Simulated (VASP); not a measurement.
# WS2 (R3m) in VASP: further runs

Aim: see how the results for WS2 move with the level of theory and the settings. Levels: PBE+D3(BJ), PBE+D4. Tasks: single point.

Everything below comes from runs of VASP 6.6.1. Logs are shortened: lines on timing, memory, paths and dates and some standing lists are left out, and cuts for length are marked.

## 1. The cell of the first run

Symmetry: R3m, No. 160, trigonal system. Conventional cell: a = 3.158 Å, b = 3.158 Å, c = 18.125 Å, α = 90.00°, β = 90.00°, γ = 120.00°. Within 3.2 Å of W (site symmetry 3m) lie 6 S at 2.41 Å and 6 W at 3.16 Å. Within 3.2 Å of S (site symmetry 3m) lie 3 W at 2.41 Å and 7 S at 3.15 to 3.16 Å. Within 3.2 Å of S (site symmetry 3m) lie 3 W at 2.41 Å and 7 S at 3.15 to 3.16 Å.

## 2. Single point, PBE+D3(BJ)

Input file INCAR:

```
SYSTEM = WS2
PREC = Accurate
ENCUT = 520
EDIFF = 1E-6
ISMEAR = -1
SIGMA = 0.02
LREAL = .FALSE.
LASPH = .TRUE.
NELM = 100
ALGO = Normal
ISIF = 2
LWAVE = .FALSE.
LCHARG = .TRUE.
GGA = PE
IVDW = 12
LELF = .TRUE.
LVHAR = .TRUE.
NBANDS = 20
```

Input file KPOINTS:

```
Automatic mesh
0
G
  8 8 8
  0 0 0
```

Input file POSCAR:

```
WS2
1.0
    1.5787673149      0.9115017342      6.0415736055
   -1.5787673149      0.9115017342      6.0415736055
    0.0000000000     -1.8230034685      6.0415736055
W S
1 2
Direct
   -0.0000231004     -0.0000231004     -0.0000231004
    0.4201088910      0.4201088910      0.4201088910
    0.2465808761      0.2465808761      0.2465808761
```

Potentials or basis: VASP PAW PBE potentials, release 64 (W_sv, S).

Started as:

```
> cat potpaw_PBE.64/W_sv/POTCAR potpaw_PBE.64/S/POTCAR > POTCAR
> mpirun -np 1 vasp_std > vasp.out
```

OUTCAR:

```text
SYSTEM = WS2
   PREC = Accurate
   ENCUT = 520
   EDIFF = 1E-6
   ISMEAR = -1
   LREAL = .FALSE.
   LASPH = .TRUE.
   NELM = 100
   ISIF = 2
   GGA = PE
   IVDW = 12
 IVDW          = 12

 ion  position               nearest neighbor table
   1  1.000  1.000  1.000-   3 2.41   3 2.41   3 2.41   2 2.41   2 2.41   2 2.41
   2  0.420  0.420  0.420-   1 2.41   1 2.41   1 2.41
   3  0.247  0.247  0.247-   1 2.41   1 2.41   1 2.41

  LATTYP: Found a trigonal (rhomboedric) cell.
 ALAT       =     6.3106222575
 COS(alpha) =     0.8748237666

  Lattice vectors:

 A1 = (   1.5787673149,   0.9115017342,   6.0415736055)
 A2 = (  -1.5787673149,   0.9115017342,   6.0415736055)
 A3 = (   0.0000000000,  -1.8230034685,   6.0415736055)

Analysis of symmetry for initial positions (statically):
=====================================================================
 Subroutine PRICEL returns:
 Original cell was already a primitive cell.

 Routine SETGRP: Setting up the symmetry group for a
 trigonal (rhombohedral) supercell.

 Subroutine GETGRP returns: Found  6 space group operations
 (whereof  6 operations were pure point group operations)
 out of a pool of 12 trial point group operations.

The static configuration has the point symmetry C_3v.

Analysis of symmetry for dynamics (positions and initial velocities):
=====================================================================
 Subroutine PRICEL returns:
 Original cell was already a primitive cell.

 Routine SETGRP: Setting up the symmetry group for a
 trigonal (rhombohedral) supercell.

 Subroutine GETGRP returns: Found  6 space group operations
 (whereof  6 operations were pure point group operations)
 out of a pool of 12 trial point group operations.

The dynamic configuration has the point symmetry C_3v.

 Subroutine INISYM returns: Found  6 space group operations
 (whereof  6 operations are pure point group operations),
 and found     1 'primitive' translations

----------------------------------------------------------------------------------------

                                     Primitive cell

  volume of cell :      52.1647

  direct lattice vectors                    reciprocal lattice vectors
     1.578767315  0.911501734  6.041573605     0.316702782  0.182848436  0.055173264
    -1.578767315  0.911501734  6.041573605    -0.316702782  0.182848436  0.055173264
     0.000000000 -1.823003469  6.041573605     0.000000000 -0.365696872  0.055173264

  length of vectors
     6.310622257  6.310622257  6.310622257     0.369835492  0.369835492  0.369835492

  position of ions in fractional coordinates (direct lattice)
     0.999976900  0.999976900  0.999976900
     0.420108891  0.420108891  0.420108891
     0.246580876  0.246580876  0.246580876

  ion indices of the primitive-cell ions
   primitive index   ion index
                 1           1
                 2           2
                 3           3

----------------------------------------------------------------------------------------

 KPOINTS: Automatic mesh

Automatic generation of k-mesh.
 Grid dimensions read from file:
 generate k-points for:    8    8    8

 Generating k-lattice:

  Cartesian coordinates                     Fractional coordinates (reciprocal lattice)
     0.039587848  0.022856055  0.006896658     0.125000000  0.000000000  0.000000000
    -0.039587848  0.022856055  0.006896658     0.000000000  0.125000000  0.000000000
     0.000000000 -0.045712109  0.006896658     0.000000000  0.000000000  0.125000000

  Length of vectors
     0.046229437  0.046229437  0.046229437

  Shift w.r.t. Gamma in fractional coordinates (k-lattice)
     0.000000000  0.000000000  0.000000000

 Subroutine IBZKPT returns following result:
 ===========================================

 Found     65 irreducible k-points:

 Following reciprocal coordinates:
            Coordinates               Weight
  0.000000  0.000000  0.000000      1.000000
  0.125000  0.000000  0.000000      6.000000
  0.250000  0.000000  0.000000      6.000000
  0.375000  0.000000  0.000000      6.000000
  0.500000  0.000000  0.000000      3.000000
  0.125000  0.125000  0.000000      6.000000
[... 16 lines left out ...]
  0.250000  0.125000  0.125000      6.000000
  0.375000  0.125000  0.125000      6.000000
 [... further k-points ...]
   k-points           NKPTS =     65   k-points in BZ     NKDIM =     65   number of bands    NBANDS=     20
   number of dos      NEDOS =    301   number of ions     NIONS =      3
   total plane-waves  NPLWV = 110592
   dimension x,y,z NGX =    48 NGY =   48 NGZ =   48
   dimension x,y,z NGXF=    96 NGYF=   96 NGZF=   96
   ions per type =               1   2
   NGX,Y,Z   is equivalent  to a cutoff of  12.65, 12.65, 12.65 a.u.
   NGXF,Y,Z  is equivalent  to a cutoff of  25.29, 25.29, 25.29 a.u.
 SYSTEM =  WS2
   PREC   = accura    normal or accurate (medium, high low for compatibility)
   ISTART =      0    job   : 0-new  1-cont  2-samecut
   ICHARG =      2    charge: 1-file 2-atom 10-const
   ISPIN  =      1    spin polarized calculation?
   LNONCOLLINEAR =      F non collinear calculations
   LSORBIT =      F    spin-orbit coupling
   LASPH  =      T    aspherical Exc in radial PAW
   ENCUT  =  520.0 eV  38.22 Ry    6.18 a.u.  11.73 11.73 11.73*2*pi/ulx,y,z
   NELM   =    100;   NELMIN=  2; NELMDL= -5     # of ELM steps
   EDIFF  = 0.1E-05   stopping-criterion for ELM
   LREAL  =      F    real-space projection
   EDIFFG = 0.1E-04   stopping-criterion for IOM
   NSW    =      0    number of steps for IOM
   IBRION =     -1    ionic relax: 0-MD 1-quasi-New 2-CG
   NFREE  =      0    steps in history (QN), initial steepest desc. (CG)
   ISIF   =      2    stress and relaxation
   ISYM   =      2    0-nonsym 1-usesym 2-fastsym
   POTIM  = 0.5000    time-step for ionic-motion
   TEBEG  =    0.0;   TEEND  =   0.0 temperature during run
   PSTRESS=    0.0 pullay stress
   NELECT =      26.0000    total number of electrons
   NUPDOWN=      -1.0000    fix difference up-down
   EMIN   =  10.00;   EMAX   =-10.00  energy-range for DOS
   EFERMI =   0.00;   METHOD = LEGACY
   ISMEAR =    -1;   SIGMA  =   0.02  broadening in eV -4-tet -1-fermi 0-gaus
   EFERMI_NEDOS =   21; number of points for ismear=-14 and -15
   IALGO  =     38    algorithm
   IMIX   =      4    mixing-type and parameters
     AMIX     =   0.40;   BMIX     =  1.00
     AMIX_MAG =   1.60;   BMIX_MAG =  1.00
  volume/ion in A,a.u.               =      17.39       117.34
  Fermi-wavevector in a.u.,A,eV,Ry     =   1.297997  2.452858 22.923038  1.684796
  Thomas-Fermi vector in A             =   2.429353
   LORBIT       =      0    0 simple, 1 ext, 2 COOP (PROOUT), +10 PAW based schemes
   GGA     = PE    functional components
   LHFCALC =     F    Hartree Fock is set to
   AEXX    =    0.0000 exact exchange contribution
   IVDW    =    12    specifies the selected vdW correction
   LEPSILON=     F    determine dielectric tensor
   LRPA    =     F    only Hartree local field effects (RPA)
 non-spin polarized calculation
  energy-cutoff  :      520.00
  volume of cell :       52.16
 maximum number of plane-waves:      1420
   NGX = 23   NGY = 23   NGZ = 23

 number of electron      25.9999998 magnetization

 Free energy of the ion-electron system (eV)
  ---------------------------------------------------
  ext. energy  EPLUGINS =         0.00000000
  ---------------------------------------------------
  free energy    TOTEN  =       -23.58897964 eV

  energy without entropy =      -23.58897964  energy(sigma->0) =      -23.58897964

 E-fermi :   8.2289     XC(G=0): -11.0974

 val. band max:        7.8194426720   @ k =   0.5000   0.5000   0.5000
 cond. band min:       8.9014656638   @ k =  -0.2500   0.1250  -0.0000
 fundamental gap:      1.0820229918
 Fermi energy:         8.2289354076

 k-point     1 :       0.0000    0.0000    0.0000
  band No.  band energies     occupation
      1     -66.8847      2.00000
      2     -31.1427      2.00000
      3     -30.9653      2.00000
      4     -30.9653      2.00000
      5      -7.9244      2.00000
      6      -5.8687      2.00000
[... 12 lines left out ...]
     19      15.5090      0.00000
     20      16.6556      0.00000

 k-point     2 :       0.1250    0.0000    0.0000
  band No.  band energies     occupation
      1     -66.8819      2.00000
      2     -31.1329      2.00000
      3     -31.0193      2.00000
      4     -30.9778      2.00000
      5      -7.6591      2.00000
      6      -5.7959      2.00000
[... 12 lines left out ...]
     19      16.2527      0.00000
     20      16.6401      0.00000

 k-point     3 :       0.2500    0.0000    0.0000
  band No.  band energies     occupation
      1     -66.8753      2.00000
      2     -31.1477      2.00000
      3     -31.1093      2.00000
      4     -31.0080      2.00000
      5      -6.9493      2.00000
      6      -5.6018      2.00000
[... 12 lines left out ...]
     19      15.9412      0.00000
     20      16.5983      0.00000

 k-point     4 :       0.3750    0.0000    0.0000
  band No.  band energies     occupation
      1     -66.8687      2.00000
      2     -31.2734      2.00000
      3     -31.0855      2.00000
      4     -31.0379      2.00000
      5      -6.0815      2.00000
      6      -5.3774      2.00000
[... 12 lines left out ...]
     19      14.7615      0.00000
     20      15.2710      0.00000

 k-point     5 :       0.5000    0.0000    0.0000
  band No.  band energies     occupation
      1     -66.8660      2.00000
      2     -31.3247      2.00000
      3     -31.0757      2.00000
      4     -31.0503      2.00000
      5      -5.6331      2.00000
      6      -5.2805      2.00000
[... 12 lines left out ...]
     19      14.2664      0.00000
     20      14.9812      0.00000
[... 353 lines left out ...]
      6      -5.4225      2.00000
[... 12 lines left out ...]
     19      14.6626      0.00000
     20      15.9794      0.00000

 k-point    22 :       0.1250    0.1250    0.1250
  band No.  band energies     occupation
      1     -66.8847      2.00000
      2     -31.1427      2.00000
      3     -30.9652      2.00000
      4     -30.9652      2.00000
      5      -7.8896      2.00000
      6      -5.9445      2.00000
[... 12 lines left out ...]
     19      15.5883      0.00000
     20      16.8041      0.00000

 k-point    23 :       0.2500    0.1250    0.1250
  band No.  band energies     occupation
      1     -66.8819      2.00000
      2     -31.1329      2.00000
      3     -31.0193      2.00000
      4     -30.9778      2.00000
      5      -7.6034      2.00000
      6      -5.9066      2.00000
[... 12 lines left out ...]
     19      16.3864      0.00000
     20      16.6312      0.00000

 k-point    24 :       0.3750    0.1250    0.1250
  band No.  band energies     occupation
      1     -66.8753      2.00000
      2     -31.1477      2.00000
      3     -31.1093      2.00000
      4     -31.0080      2.00000
      5      -6.8816      2.00000
      6      -5.7101      2.00000
[... 12 lines left out ...]
     19      16.1434      0.00000
     20      16.4574      0.00000

 [... further k-points ...]

------------------------ aborting loop because EDIFF is reached ----------------------------------------

 Edisp (eV)   -1.30953

 E8    (eV) :    -0.5505

  FORCE on cell =-STRESS in cart. coord.  units (eV):
  Direction    XX          YY          ZZ          XY          YZ          ZX
  --------------------------------------------------------------------------------------
  -------------------------------------------------------------------------------------
  Total      -0.01598    -0.01598    -0.01264     0.00000     0.00000     0.00000
  in kB      -0.49086    -0.49086    -0.38830     0.00000     0.00000     0.00000
  external pressure =       -0.46 kB  Pullay stress =        0.00 kB

 VOLUME and BASIS-vectors are now :
 -----------------------------------------------------------------------------
  energy-cutoff  :      520.00
  volume of cell :       52.16
      direct lattice vectors                 reciprocal lattice vectors
     1.578767315  0.911501734  6.041573605     0.316702782  0.182848436  0.055173264
    -1.578767315  0.911501734  6.041573605    -0.316702782  0.182848436  0.055173264
     0.000000000 -1.823003469  6.041573605     0.000000000 -0.365696872  0.055173264

 POSITION                                       TOTAL-FORCE (eV/Angst)
 -----------------------------------------------------------------------------------
      0.00000     -0.00000     18.12430         0.000000     -0.000000      0.000257
      0.00000     -0.00000      7.61436         0.000000     -0.000000      0.002797
      0.00000     -0.00000      4.46921         0.000000      0.000000     -0.003055
 -----------------------------------------------------------------------------------
    total drift:                               -0.000000     -0.000000     -0.000008

  FREE ENERGIE OF THE ION-ELECTRON SYSTEM (eV)
  ---------------------------------------------------
  free  energy   TOTEN  =       -24.8985090329 eV

  energy  without entropy=      -24.8985090329  energy(sigma->0) =      -24.89850903
```

Wall time 5.6 min (1 thread of Intel Xeon 8259CL, shared host); peak memory 0.35 GiB.

What came out:

* Free energy: -24.8985 eV
* Pressure: 0.0 GPa
* Largest force: 0.003 eV/Å
* Band gap on the k mesh: 1.08 eV (least direct gap 2.22 eV)
* Dispersion energy per atom: -0.437 eV

Forces in eV/Å, atoms in the order of the input:
```
W    0.000  0.000  0.000
S    0.000  0.000  0.003
S    0.000  0.000 -0.003
```

Levels at points of the mesh, in eV from the valence-band top:
```csv
k point,band 11,band 12,band 13,band 14,band 15,band 16
"(0.00, 0.00, 0.00)",-2.33,-1.43,-1.33,2.13,2.13,2.44
"(0.50, 0.00, 0.00)",-2.63,-1.84,-1.79,2.27,2.52,3.60
"(0.50, 0.50, 0.00)",-3.32,-2.11,-1.62,2.22,2.69,3.14
"(0.50, 0.50, 0.50)",-2.28,-2.28,0.00,2.22,2.22,2.30
```

Caveat: spin-orbit coupling is left out, which moves the levels of the heavy elements. A k mesh can miss the band edges.

## 3. Single point, PBE+D4

This run uses another cell than the first one, of 17.49 Å³/atom.

Input file INCAR:

```
SYSTEM = WS2
  ALGO = Normal
  EDIFF = 1E-6
  ENCUT = 520
  GGA = PE
  ISIF = 2
  ISMEAR = -1
  IVDW = 13
  LASPH = .True.
  LCHARG = .False.
  LREAL = .False.
  LWAVE = .False.
  NBANDS = 20
  NELM = 60
  PREC = Accurate
  SIGMA = 0.02
```

Input file KPOINTS:

```
k-points
0
Gamma
  8 8 8
  0 0 0
```

Input file POSCAR:

```
WS2
1.0
    1.5794575982      0.9119002695      6.0714183349
   -1.5794575982      0.9119002695      6.0714183349
    0.0000000000     -1.8238005390      6.0714183349
W S
1 2
Direct
   -0.0000219331     -0.0000219331     -0.0000219331
    0.4197001294      0.4197001294      0.4197001294
    0.2469884704      0.2469884704      0.2469884704
```

Potentials or basis: VASP PAW PBE potentials, release 64 (W_sv, S).

Started as:

```
> cat potpaw_PBE.64/W_sv/POTCAR potpaw_PBE.64/S/POTCAR > POTCAR
> mpirun -np 1 vasp_std > vasp.out
```

Run time: 5.1 min. Hardware: 1 thread of Intel Xeon 8259CL, shared host; peak memory 0.35 GiB.

The run converged. Its results:

* Free energy: -24.9434 eV
* Pressure: 0.0 GPa
* Largest force: 0.005 eV/Å
* Band gap on the k mesh: 1.11 eV (least direct gap 2.24 eV)
* Dispersion energy per atom: -0.449 eV

Forces on the atoms (eV/Å):
```
W    0.000  0.000 -0.001
S    0.000  0.000  0.005
S    0.000  0.000 -0.005
```

Levels at points of the mesh, in eV from the valence-band top:
```tsv
k point	band 10	band 11	band 12	band 13	band 14	band 15	band 16	band 17
(0.00, 0.00, 0.00)	-2.31	-2.31	-1.45	-1.31	2.16	2.16	2.46	2.46
(0.50, 0.00, 0.00)	-4.17	-2.62	-1.83	-1.77	2.29	2.54	3.61	3.74
(0.50, 0.50, 0.00)	-4.07	-3.28	-2.07	-1.59	2.23	2.70	3.16	4.34
(0.50, 0.50, 0.50)	-3.54	-2.26	-2.26	0.00	2.24	2.24	2.32	2.32
```

Caveat: spin-orbit coupling is left out, which moves the levels of the heavy elements.
